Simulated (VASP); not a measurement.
# SmH3 in VASP: further runs

Runs on SmH3. Level: PBE. Tasks: single point, relaxation of cell and atoms.

Program: VASP 6.6.1. These are calculated values, not measurements. Logs are shortened: lines on timing, memory, paths and dates and some standing lists are left out, and cuts for length are marked.

### Step 1. The cell of the first run

It takes space group Pm-3m (No. 221, cubic). Conventional cell: a = 3.402 Å, b = 3.402 Å, c = 3.402 Å, α = 90.00°, β = 90.00°, γ = 90.00°. Sm (site symmetry m-3m) has 12 H at 2.41 Å within 3.2 Å. H (site symmetry 4/mmm) has 4 Sm at 2.41 Å and 8 H at 2.41 Å within 3.2 Å. Within 3.2 Å of H (site symmetry 4/mmm) lie 4 Sm at 2.41 Å and 8 H at 2.41 Å.

### Step 2. Single point, PBE

INCAR

```
SYSTEM = SmH3
ALGO = Normal
EDIFF = 1E-6
ENCUT = 500
GGA = PE
GGA_COMPAT = .FALSE.
ISIF = 2
ISMEAR = 0
LASPH = .TRUE.
LCHARG = .FALSE.
LMAXMIX = 6
LREAL = .FALSE.
LWAVE = .FALSE.
NBANDS = 24
NELM = 200
PREC = Accurate
SIGMA = 0.2
```

KPOINTS

```
k-points
0
G
  6 6 4
  0 0 0
```

POSCAR

```
SmH3
1.0
    3.4016054986      0.0000000000      0.0000000000
    0.0000000000      3.4016054986      0.0000000000
    0.0000000000      0.0000000000      6.8032109972
Sm H
2 6
Direct
    0.0000000000      0.0000000000      0.0000000000
    0.0000000000      0.0000000000      0.5000000000
    0.5000000000      0.5000000000      0.0000000000
    0.5000000000      0.5000000000      0.5000000000
    0.5000000000      0.0000000000      0.2500000000
    0.5000000000      0.0000000000      0.7500000000
    1.0000000000      0.5000000000      0.2500000000
    1.0000000000      0.5000000000      0.7500000000
```

Potentials or basis: VASP PAW PBE potentials, release 64 (Sm_3, H), 4f in core.

Started as:

```sh
$ cat potpaw_PBE.64/Sm_3/POTCAR potpaw_PBE.64/H/POTCAR > POTCAR
$ mpirun -np 1 vasp_std > vasp.out
```

OUTCAR:

```text
SYSTEM = SmH3
   EDIFF = 1E-6
   ENCUT = 500
   GGA = PE
   ISIF = 2
   ISMEAR = 0
   LASPH = .TRUE.
   LREAL = .FALSE.
   NELM = 200
   PREC = Accurate

 ion  position               nearest neighbor table
   1  0.000  0.000  0.000-   2 3.40   2 3.40
   2  0.000  0.000  0.500-   1 3.40   1 3.40
   3  0.500  0.500  0.000-
   4  0.500  0.500  0.500-
   5  0.500  0.000  0.250-
   6  0.500  0.000  0.750-
   7  0.000  0.500  0.250-
   8  0.000  0.500  0.750-

  LATTYP: Found a simple tetragonal cell.
 ALAT       =     3.4016054986
 C/A-ratio  =     2.0000000000

  Lattice vectors:

 A1 = (   3.4016054986,   0.0000000000,   0.0000000000)
 A2 = (   0.0000000000,   3.4016054986,   0.0000000000)
 A3 = (   0.0000000000,   0.0000000000,   6.8032109972)

Analysis of symmetry for initial positions (statically):
=====================================================================
 Subroutine PRICEL returns following result:

  LATTYP: Found a simple cubic cell.
 ALAT       =     3.4016054986

  Lattice vectors:

 A1 = (   3.4016054986,   0.0000000000,   0.0000000000)
 A2 = (   0.0000000000,   3.4016054986,   0.0000000000)
 A3 = (   0.0000000000,   0.0000000000,   3.4016054986)

   2 primitive cells build up your supercell.

 Routine SETGRP: Setting up the symmetry group for a
 simple tetragonal supercell.

 Subroutine GETGRP returns: Found 16 space group operations
 (whereof 16 operations were pure point group operations)
 out of a pool of 16 trial point group operations.

The static configuration has the point symmetry D_4h.

Analysis of symmetry for dynamics (positions and initial velocities):
=====================================================================
 Subroutine PRICEL returns following result:

  LATTYP: Found a simple cubic cell.
 ALAT       =     3.4016054986

  Lattice vectors:

 A1 = (   3.4016054986,   0.0000000000,   0.0000000000)
 A2 = (   0.0000000000,   3.4016054986,   0.0000000000)
 A3 = (   0.0000000000,   0.0000000000,   3.4016054986)

[... 109 lines left out ...]
   LSORBIT =      F    spin-orbit coupling
   LASPH  =      T    aspherical Exc in radial PAW
   ENCUT  =  500.0 eV  36.75 Ry    6.06 a.u.   6.20  6.20 12.40*2*pi/ulx,y,z
   NELM   =    200;   NELMIN=  2; NELMDL= -5     # of ELM steps
   EDIFF  = 0.1E-05   stopping-criterion for ELM
   LREAL  =      F    real-space projection
   EDIFFG = 0.1E-04   stopping-criterion for IOM
   NSW    =      0    number of steps for IOM
   IBRION =     -1    ionic relax: 0-MD 1-quasi-New 2-CG
   NFREE  =      0    steps in history (QN), initial steepest desc. (CG)
   ISIF   =      2    stress and relaxation
   ISYM   =      2    0-nonsym 1-usesym 2-fastsym
   POTIM  = 0.5000    time-step for ionic-motion
   TEBEG  =    0.0;   TEEND  =   0.0 temperature during run
   PSTRESS=    0.0 pullay stress
   NELECT =      28.0000    total number of electrons
   NUPDOWN=      -1.0000    fix difference up-down
   EMIN   =  10.00;   EMAX   =-10.00  energy-range for DOS
   EFERMI =   0.00;   METHOD = LEGACY
   ISMEAR =     0;   SIGMA  =   0.20  broadening in eV -4-tet -1-fermi 0-gaus
   EFERMI_NEDOS =   21; number of points for ismear=-14 and -15
   IALGO  =     38    algorithm
   IMIX   =      4    mixing-type and parameters
     AMIX     =   0.40;   BMIX     =  1.00
     AMIX_MAG =   1.60;   BMIX_MAG =  1.00
  volume/ion in A,a.u.               =       9.84        66.40
  Fermi-wavevector in a.u.,A,eV,Ry     =   1.159935  2.191959 18.305940  1.345449
  Thomas-Fermi vector in A             =   2.296522
   LORBIT       =      0    0 simple, 1 ext, 2 COOP (PROOUT), +10 PAW based schemes
   GGA     = PE    functional components
   LHFCALC =     F    Hartree Fock is set to
   AEXX    =    0.0000 exact exchange contribution
   IVDW    =     0    specifies the selected vdW correction
   LEPSILON=     F    determine dielectric tensor
   LRPA    =     F    only Hartree local field effects (RPA)
 non-spin polarized calculation
 Gauss-broadening in eV      SIGMA  =   0.20
  energy-cutoff  :      500.00
  volume of cell :       78.72
 maximum number of plane-waves:      2041
 NGX is ok and might be reduce to    28
   NGX = 13   NGY = 13   NGZ = 25

 number of electron      27.9999997 magnetization

 Free energy of the ion-electron system (eV)
  ---------------------------------------------------
  ext. energy  EPLUGINS =         0.00000000
  ---------------------------------------------------
  free energy    TOTEN  =       -32.58776330 eV

  energy without entropy =      -32.58202491  energy(sigma->0) =      -32.58489410

 E-fermi :   2.5666     XC(G=0): -10.2536

 val. band max:        2.5492403762   @ k =   0.5000   0.0000   0.0000
 cond. band min:       2.6256236072   @ k =   0.5000   0.0000   0.0000
 fundamental gap:      0.0763832310
 Fermi energy:         2.5666304504

 k-point     1 :       0.0000    0.0000    0.0000
  band No.  band energies     occupation
      1     -38.4043      2.00000
      2     -38.3330      2.00000
      3     -18.3844      2.00000
      4     -17.4254      2.00000
      5     -17.4239      2.00000
      6     -17.4239      2.00000
[... 637 lines left out ...]
     23       8.7333      0.00000
     24       8.7333      0.00000

 [... further k-points ...]

------------------------ aborting loop because EDIFF is reached ----------------------------------------

  FORCE on cell =-STRESS in cart. coord.  units (eV):
  Direction    XX          YY          ZZ          XY          YZ          ZX
  --------------------------------------------------------------------------------------
  -------------------------------------------------------------------------------------
  Total        0.0624190      0.0624190      0.1100711      0.0000000      0.0000000      0.0000000
  in kB        1.2704151      1.2704151      2.2402777      0.0000000      0.0000000      0.0000000
  external PRESSURE =       1.5937026 kB  Pullay stress =       0.0000000 kB

 VOLUME and BASIS-vectors are now :
 -----------------------------------------------------------------------------
  energy-cutoff  :      500.00
  volume of cell :       78.72
      direct lattice vectors                 reciprocal lattice vectors
     3.401605499  0.000000000  0.000000000     0.293978829  0.000000000  0.000000000
     0.000000000  3.401605499  0.000000000     0.000000000  0.293978829  0.000000000
     0.000000000  0.000000000  6.803210997     0.000000000  0.000000000  0.146989414

 POSITION                                       TOTAL-FORCE (eV/Angst)
 -----------------------------------------------------------------------------------
      0.00000      0.00000      0.00000        -0.000000     -0.000000      0.000000
      0.00000      0.00000      3.40161        -0.000000     -0.000000      0.000000
      1.70080      1.70080      0.00000        -0.000000     -0.000000      0.000000
      1.70080      1.70080      3.40161         0.000000      0.000000     -0.000000
      1.70080      0.00000      1.70080         0.000000     -0.000000      0.000000
      1.70080      0.00000      5.10241        -0.000000     -0.000000      0.000000
      0.00000      1.70080      1.70080        -0.000000      0.000000     -0.000000
      0.00000      1.70080      5.10241        -0.000000     -0.000000      0.000000
 -----------------------------------------------------------------------------------
    total drift:                                0.000000     -0.000000      0.000000

  FREE ENERGIE OF THE ION-ELECTRON SYSTEM (eV)
  ---------------------------------------------------
  free  energy   TOTEN  =       -32.5877633005 eV

  energy  without entropy=      -32.5820249070  energy(sigma->0) =      -32.58489410
```

Run time: 28 s. Hardware: 1 thread of AMD EPYC 9R45 (Zen 5), shared host; peak memory 0.18 GiB.

Results:

| Item | Value |
| --- | --- |
| Free energy | -32.5878 eV |
| Pressure | 0.2 GPa |
| Band gap on the k mesh | zero (bands 14 and 15 overlap by 0.08 eV) |

Caveat: spin-orbit coupling is left out, which moves the levels of the heavy elements; the 4f electrons are frozen in the core, so they carry no moment and show no levels.

### Step 3. Single point, PBE

INCAR

```
SYSTEM = SmH3
ALGO = Normal
EDIFF = 1E-6
ENCUT = 500
GGA = PE
GGA_COMPAT = .False.
ISIF = 2
ISMEAR = 0
LASPH = .True.
LCHARG = .True.
LELF = .True.
LMAXMIX = 6
LREAL = .False.
LVHAR = .True.
LWAVE = .False.
NBANDS = 15
NELM = 200
PREC = Accurate
SIGMA = 0.1
```

KPOINTS

```
k-points
0
Gamma
  14 14 14
  0 0 0
```

POSCAR

```
SmH3
1.0
    3.4016054986      0.0000000000      0.0000000000
    0.0000000000      3.4016054986      0.0000000000
    0.0000000000      0.0000000000      3.4016054986
Sm H
1 3
Direct
    0.0000000000      0.0000000000      0.0000000000
    0.5000000000      0.5000000000      0.0000000000
    0.5000000000      0.0000000000      0.5000000000
    0.0000000000      0.5000000000      0.5000000000
```

Potentials or basis: VASP PAW PBE potentials, release 64 (Sm_3, H), 4f in core.

Started as:

```sh
$ cat potpaw_PBE.64/Sm_3/POTCAR potpaw_PBE.64/H/POTCAR > POTCAR
$ mpirun -np 1 vasp_std > vasp.out
```

Wall time 30 s (1 thread of AMD EPYC 9R45 (Zen 5), shared host); peak memory 0.18 GiB.

The run converged. Its results:

```yaml
Free_energy: -16.2966 eV
Pressure: 0.1 GPa
Band_gap_on_the_k_mesh: zero (bands 7 and 8 overlap by 0.08 eV)
```

Levels at points of the mesh, in eV from the Fermi level:
```tsv
k point	band 3	band 4	band 5	band 6	band 7	band 8	band 9	band 10	band 11	band 12
(0.00, 0.00, 0.00)	-20.01	-20.01	-7.74	-2.85	-2.85	5.59	5.59	5.59	5.95	5.95
(0.50, 0.00, 0.00)	-19.92	-19.92	-4.85	-4.09	0.05	0.19	2.45	2.45	5.91	7.41
(0.50, 0.50, 0.00)	-20.79	-19.84	-5.14	-1.98	-1.98	-0.03	3.12	3.12	7.35	9.27
(0.50, 0.50, 0.50)	-20.63	-20.63	-4.39	-4.39	-4.39	4.33	7.51	7.51	7.51	7.64
```

Caveat: spin-orbit coupling is left out, which moves the levels of the heavy elements; the 4f electrons are frozen in the core, so they carry no moment and show no levels. Spin polarisation is off, so any magnetic state and its effect on volume and gap are missing.

### Step 4. Single point, PBE

INCAR

```
SYSTEM = SmH3
PREC = Accurate
ENCUT = 500
EDIFF = 1E-6
ISMEAR = 0
SIGMA = 0.2
LREAL = .False.
LASPH = .True.
NELM = 200
ALGO = Normal
ISIF = 2
LWAVE = .False.
LCHARG = .True.
GGA = PE
LELF = .True.
LVHAR = .True.
NBANDS = 24
GGA_COMPAT = .False.
LMAXMIX = 6
```

KPOINTS

```
regular mesh
0
Gamma
  6 6 4
  0 0 0
```

POSCAR

```
SmH3
1.0
    3.4008000560     -0.0013582693      0.0005117107
   -0.0013857062      3.4015275090      0.0004315923
    0.0010550544      0.0008601958      6.8073030600
Sm H
2 6
Direct
    0.0001143021     -0.0002368843      0.0000211482
   -0.0000602390      0.0003079300      0.5000180742
    0.4999488683      0.5000918707     -0.0000327762
    0.5001302255      0.4997327243      0.5000525451
    0.4999523071      0.0002089519      0.2500130141
    0.4999415239     -0.0000732516      0.7499609385
    0.9998589559      0.5000257188      0.2499516747
    1.0001140562      0.4999429401      0.7500153814
```

Started as:

```sh
$ cat potpaw_PBE.64/Sm_3/POTCAR potpaw_PBE.64/H/POTCAR > POTCAR
$ mpirun -np 1 vasp_std > vasp.out
```

Run time: 68 s. Hardware: 1 thread of AMD EPYC 9R45 (Zen 5), shared host; peak memory 0.23 GiB.

Results (log left out):

```
Free energy            : -32.5878 eV
Pressure               : 0.1 GPa
Band gap on the k mesh : zero (bands 14 and 15 overlap by 0.07 eV)
```

Forces on the atoms (eV/Å):
```
Sm  -0.001  0.002 -0.001
Sm   0.000 -0.003  0.000
H    0.000  0.000  0.001
H   -0.001  0.002 -0.001
H    0.000 -0.001  0.000
H    0.001  0.000  0.001
H    0.001  0.000  0.001
H   -0.001  0.000 -0.001
```

Levels at points of the mesh, in eV from the Fermi level:
| k point | band 12 | band 13 | band 14 | band 15 | band 16 | band 17 |
| --- | --- | --- | --- | --- | --- | --- |
| (0.00, 0.00, 0.00) | -2.85 | -2.84 | 0.06 | 0.19 | 2.47 | 2.47 |
| (0.50, 0.00, 0.00) | -1.99 | -1.98 | -0.02 | 0.06 | 0.18 | 2.45 |
| (0.00, 0.50, 0.00) | -1.99 | -1.98 | -0.02 | 0.06 | 0.19 | 2.46 |
| (0.50, 0.50, 0.00) | -4.38 | -1.99 | -1.98 | -0.02 | 3.12 | 3.13 |
| (0.00, 0.00, 0.50) | -2.80 | -2.09 | -2.09 | 3.48 | 3.48 | 3.60 |
| (0.50, 0.00, 0.50) | -3.70 | -1.54 | -1.54 | 0.77 | 0.77 | 2.77 |
| (0.00, 0.50, 0.50) | -3.70 | -1.54 | -1.54 | 0.77 | 0.77 | 2.77 |
| (0.50, 0.50, 0.50) | -3.41 | -3.40 | -3.40 | 2.29 | 2.29 | 5.20 |

Caveat: spin-orbit coupling is left out, which moves the levels of the heavy elements; the 4f electrons are frozen in the core, so they carry no moment and show no levels.

### Step 5. Relaxation of cell and atoms, PBE

INCAR

```
SYSTEM = SmH3
PREC = Accurate
ENCUT = 500
EDIFF = 1E-7
ISMEAR = 0
SIGMA = 0.1
LREAL = .FALSE.
LASPH = .TRUE.
NELM = 200
ALGO = Normal
ISIF = 3
LWAVE = .FALSE.
LCHARG = .FALSE.
GGA = PE
IBRION = 2
NSW = 100
EDIFFG = -0.01
GGA_COMPAT = .FALSE.
NELMIN = 4
LMAXMIX = 6
```

KPOINTS

```
regular mesh
0
G
  14 14 14
  0 0 0
```

POSCAR

```
SmH3
1.0
    3.4024630837      0.0000000000      0.0000000000
    0.0000000000      3.4024630837      0.0000000000
    0.0000000000      0.0000000000      3.4024630837
Sm H
1 3
Direct
    0.0000000000      0.0000000000      0.0000000000
    0.5000000000      0.5000000000      0.0000000000
    0.5000000000      0.0000000000      0.5000000000
    0.0000000000      0.5000000000      0.5000000000
```

Potentials or basis: VASP PAW PBE potentials, release 64 (Sm_3, H), 4f in core.

Started as:

```sh
$ cat potpaw_PBE.64/Sm_3/POTCAR potpaw_PBE.64/H/POTCAR > POTCAR
$ mpirun -np 1 vasp_std > vasp.out
```

OUTCAR:

```text
SYSTEM = SmH3
   PREC = Accurate
   ENCUT = 500
   EDIFF = 1E-7
   ISMEAR = 0
   LREAL = .FALSE.
   LASPH = .TRUE.
   NELM = 200
   ISIF = 3
   GGA = PE
   IBRION = 2
   NSW = 100
   EDIFFG = -0.01
   NELMIN = 4

 ion  position               nearest neighbor table
   1  0.000  0.000  0.000-
   2  0.500  0.500  0.000-
   3  0.500  0.000  0.500-
   4  0.000  0.500  0.500-

  LATTYP: Found a simple cubic cell.
 ALAT       =     3.4024630837
[... 533 lines left out ...]

  FORCE on cell =-STRESS in cart. coord.  units (eV):
  Direction    XX          YY          ZZ          XY          YZ          ZX
  --------------------------------------------------------------------------------------
  -------------------------------------------------------------------------------------
  Total        0.0173025      0.0173025      0.0173025      0.0000000     -0.0000000     -0.0000000
  in kB        0.7037824      0.7037824      0.7037824      0.0000000     -0.0000000     -0.0000000
  external PRESSURE =       0.7037824 kB  Pullay stress =       0.0000000 kB

 VOLUME and BASIS-vectors are now :
 -----------------------------------------------------------------------------
  energy-cutoff  :      500.00
  volume of cell :       39.39
      direct lattice vectors                 reciprocal lattice vectors
     3.402463084  0.000000000  0.000000000     0.293904732  0.000000000  0.000000000
     0.000000000  3.402463084  0.000000000     0.000000000  0.293904732  0.000000000
     0.000000000  0.000000000  3.402463084     0.000000000  0.000000000  0.293904732

 POSITION                                       TOTAL-FORCE (eV/Angst)
 -----------------------------------------------------------------------------------
      0.00000      0.00000      0.00000         0.000000      0.000000      0.000000
      1.70123      1.70123      0.00000         0.000000      0.000000      0.000000
      1.70123      0.00000      1.70123         0.000000      0.000000      0.000000
      0.00000      1.70123      1.70123         0.000000      0.000000      0.000000
 -----------------------------------------------------------------------------------
    total drift:                               -0.000000      0.000000     -0.000000

  FREE ENERGIE OF THE ION-ELECTRON SYSTEM (eV)
  ---------------------------------------------------
  free  energy   TOTEN  =       -16.2966708973 eV

  energy  without entropy=      -16.2965097524  energy(sigma->0) =      -16.29659032

 reached required accuracy - stopping structural energy minimisation
```

OSZICAR:

```text
N       E                     dE             d eps       ncg     rms          rms(c)
DAV:   1     0.642242799860E+02    0.64224E+02   -0.63492E+03  2640   0.111E+03
DAV:   2    -0.152899455678E+02   -0.79514E+02   -0.77308E+02  2939   0.245E+02
DAV:   3    -0.170025511601E+02   -0.17126E+01   -0.17051E+01  3327   0.352E+01
DAV:   4    -0.170115745697E+02   -0.90234E-02   -0.90177E-02  3317   0.264E+00
DAV:   5    -0.170116309134E+02   -0.56344E-04   -0.56339E-04  3386   0.189E-01    0.689E+00
DAV:   6    -0.163900799786E+02    0.62155E+00   -0.89862E-01  3008   0.700E+00    0.353E+00
DAV:   7    -0.162946679310E+02    0.95412E-01   -0.50152E-01  3151   0.464E+00    0.824E-01
DAV:   8    -0.162975577432E+02   -0.28898E-02   -0.38312E-02  3002   0.185E+00    0.213E-01
DAV:   9    -0.162966833498E+02    0.87439E-03   -0.67357E-03  3048   0.659E-01    0.607E-02
DAV:  10    -0.162966821585E+02    0.11913E-05   -0.29383E-04  3052   0.133E-01    0.312E-02
DAV:  11    -0.162966700510E+02    0.12107E-04   -0.67038E-05  3131   0.507E-02    0.609E-03
DAV:  12    -0.162966709342E+02   -0.88321E-06   -0.22142E-06  3135   0.133E-02    0.230E-03
DAV:  13    -0.162966708973E+02    0.36861E-07   -0.98585E-07  3162   0.621E-03
   1 F= -.16296671E+02 E0= -.16296590E+02  d E =-.162967E+02
```

It took 25 s on 1 thread of AMD EPYC 9R45 (Zen 5), shared host; peak memory 0.17 GiB.

Results:

```
Free energy             : -16.2967 eV
Pressure after relaxing : 0.1 GPa
Band gap on the k mesh  : zero (bands 7 and 8 overlap by 0.08 eV)
```

Final structure:
```cif
data_structure
_symmetry_space_group_name_H-M 'P 1'
_symmetry_Int_Tables_number 1
_cell_length_a 3.4025
_cell_length_b 3.4025
_cell_length_c 3.4025
_cell_angle_alpha 90.000
_cell_angle_beta 90.000
_cell_angle_gamma 90.000
_cell_volume 39.39
loop_
_atom_site_label
_atom_site_type_symbol
_atom_site_fract_x
_atom_site_fract_y
_atom_site_fract_z
_atom_site_occupancy
Sm1 Sm 0.00000 0.00000 0.00000 1
H1 H 0.50000 0.50000 0.00000 1
H2 H 0.50000 0.00000 0.50000 1
H3 H 0.00000 0.50000 0.50000 1
```

Caveat: the relaxation stopped at its first step, so nothing moved; spin-orbit coupling is left out, which moves the levels of the heavy elements; the 4f electrons are frozen in the core, so they carry no moment and show no levels. Spin polarisation is off, so any magnetic state and its effect on volume and gap are missing.

### Step 6. Summary

| task | cell | k mesh | smearing | gap on the mesh (eV) | pressure (GPa) |
| --- | --- | --- | --- | --- | --- |
| single point | a = 3.402, b = 3.402, c = 6.803 Å, 8 atoms, atomic positions A | 6 × 6 × 4 | gaussian 0.2 eV | none | 0.2 |
| single point | a = 3.402 Å, 4 atoms, atomic positions B | 14 × 14 × 14 | gaussian 0.1 eV | none | 0.1 |
| single point | a = 3.401, b = 3.402, c = 6.807 Å, 8 atoms, atomic positions C | 6 × 6 × 4 | gaussian 0.2 eV | none | 0.1 |
| relaxation of cell and atoms | relaxed from a = 3.402 Å, 4 atoms, atomic positions B | 14 × 14 × 14 | gaussian 0.1 eV | none | 0.1 |

Alike in all rows: level PBE; potentials or basis VASP PAW PBE potentials, release 64 (Sm_3, H), 4f in core; no spin polarisation; cutoff (eV) 500.

Caveats: spin-orbit coupling is left out, which moves the levels of the heavy elements; the 4f electrons are frozen in the core, so they carry no moment and show no levels; the relaxation stopped at its first step, so nothing moved (at least some runs).

Total energies depend on the potentials used, so only differences within one code and one set of settings carry meaning.

The gap in the log of VASP goes by the Fermi energy; the results here count the filled bands.